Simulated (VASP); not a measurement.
Te2I3:

```xyz
5
Lattice="4.1242 2.3811 4.4177 -4.1242 2.3811 4.4177 0.0000 -4.7622 4.4177" Properties=species:S:1:pos:R:3 pbc="T T T"
Te    0.0000    0.0000    4.3536
Te    0.0000    0.0000    8.8994
I    -1.8475    2.3811    4.4177
I    -1.1384   -2.7905    4.4177
I     2.9858    0.4094    4.4177
```

The cell was generated, and may not be a known phase.

| Item | Value |
| --- | --- |
| Program | VASP 6.6.1 |
| Task | relaxation of cell and atoms |
| Functional | PBE |
| Potentials or basis | VASP PAW PBE potentials, release 64 (Te, I) |
| Cutoff | 600 eV |
| k mesh | 6 × 6 × 6 |
| Occupations | gaussian, width 0.1 eV |
| Spin | no spin polarisation |

At the start: pressure -0.0 GPa; volume 52.06 Å³/atom.

Task: Where does the relaxation end?

Result: Over 15 steps the energy falls by 7.0 meV/atom and the volume is 55.65 Å³/atom (+6.9 %); space group R32 (No. 155, to 0.1 Å) before and after.

Step by step:
```csv
step,energy change (eV),largest force (eV/Å),pressure (GPa),volume (Å³)
1,0.0000,0.0485,-0.04,260.29
2,-0.0023,0.0801,0.08,259.86
3,-0.0034,0.1233,0.23,259.28
4,-0.0047,0.1212,0.22,259.64
5,-0.0081,0.1163,0.20,260.74
6,-0.0143,0.1052,0.17,262.92
7,-0.0242,0.0803,0.11,267.22
8,-0.0341,0.0181,0.03,275.56
9,-0.0345,0.0175,0.02,277.48
10,-0.0345,0.0173,0.02,277.13
11,-0.0344,0.0170,-0.04,277.56
12,-0.0345,0.0171,0.00,277.31
13,-0.0346,0.0160,0.00,277.40
14,-0.0347,0.0126,0.00,277.68
15,-0.0349,0.0075,0.01,278.24
```

Final structure:
```
CELL_PARAMETERS angstrom
4.04109 2.33312 4.91845
-4.04109 2.33312 4.91845
0.00000 -4.66625 4.91845
ATOMIC_POSITIONS crystal
Te 0.33096 0.33096 0.33096
Te 0.66904 0.66904 0.66904
I 0.26301 0.73699 0.00000
I 0.00000 0.26301 0.73699
I 0.73699 0.00000 0.26301
```

Caveat: an odd number of electrons without spin polarisation forces a metal; a magnetic or distorted state may lie lower.

The PBE cell relaxation behind this (5 atoms in its input) needed 14 min on one MPI rank of AMD EPYC 9R45 (Zen 5). Command: `mpirun -np 1 vasp_std > vasp.out`. The host was shared, so the time is rough.
